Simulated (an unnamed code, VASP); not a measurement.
# BiTe in VASP and in the unnamed code

INCAR

```
SYSTEM = BiTe
PREC = Accurate
ENCUT = 500
EDIFF = 1E-6
ISMEAR = 0
SIGMA = 0.15
LREAL = .FALSE.
LASPH = .TRUE.
NELM = 120
ALGO = Normal
ISIF = 2
LWAVE = .FALSE.
LCHARG = .FALSE.
GGA = PS
NBANDS = 18
GGA_COMPAT = .FALSE.
```

KPOINTS

```
Automatic mesh
0
G
  18 18 18
  0 0 0
```

Contents of POSCAR:

```
BiTe
1.0
    2.4321170278      1.4041834207      3.1093293297
   -2.4321170278      1.4041834207      3.1093293297
    0.0000000000     -2.8083668414      3.1093293297
Bi Te
1 1
Direct
    0.5000000000      0.5000000000      0.5000000000
    0.0000000000      0.0000000000      0.0000000000
```

Input for the unnamed code:

```yaml
crystal:
  lattice:
    - [2.4321170278, 1.4041834207, 3.1093293297]
    - [-2.4321170278, 1.4041834207, 3.1093293297]
    - [0.0, -2.8083668414, 3.1093293297]
  atoms:
    - { symbol: Bi, position: [0.5, 0.5, 0.5] }
    - { symbol: Te, position: [0.0, 0.0, 0.0] }
basis:
  ecutwfc: 420
  ecutrho_ratio: 12
kpoints:
  mp_grid: { grid: [18, 18, 18] }
hamiltonian:
  xc: pbesol
scf:
  occupations: { method: gaussian, width: 0.15 }
output:
  forces: true
  eigenvalues: true
  stress: true
```

Alike in both runs: task single point; functional PBEsol; k mesh 18 × 18 × 18; occupations gaussian, width 0.15 eV; no spin polarisation.

|  | VASP | unnamed code |
| --- | --- | --- |
| version | VASP 6.6.1 | unnamed code |
| potentials or method | VASP PAW PBE potentials, release 64 (Bi_d, Te) | scalar-relativistic, plane waves, PAW |
| plane-wave cutoff (eV) | 500 | 420 |
| valence electrons in the cell | 21 | 31 |

The unnamed code gave:

| Property | Result |
| --- | --- |
| gap on the k mesh at the Fermi level (eV) | none |
| pressure (GPa) | -0.5 |
| traceless stress, the component that is largest in VASP (GPa) | 0.67 |

**Question.** What did VASP give for the same quantities?

**Answer.** gap on the k mesh at the Fermi level (eV): none; pressure (GPa): -0.5; traceless stress, the component that is largest in VASP (GPa): 0.66.

VASP's potentials were made for PBE, not for PBEsol. A gap of «none» marks a metal or a gap that the smearing closes. VASP's potentials hold 21 valence electrons a cell and the unnamed code's 31, so a difference there can come from the potentials and not from the codes.

Neither program's run includes spin-orbit coupling.

Cost of the runs:

|  | VASP | unnamed code |
| --- | --- | --- |
| wall time | not given | 19 s |
| run on | 1 core | 1 thread |
| processor | virtual AMD Turin | Intel Xeon 6975P-C (Granite Rapids) |
| launch command | `mpirun -np 1 vasp_std > vasp.out` | `dft run input.yaml --threads 1 --pin off --max-ram 2560MiB --backend cpu --events-out ev --progress --plain --runs-dir out` |

Each run was timed once on a host shared with other jobs, which can slow it. A run may also have computed things that aren't shown. The unnamed code was a development build.
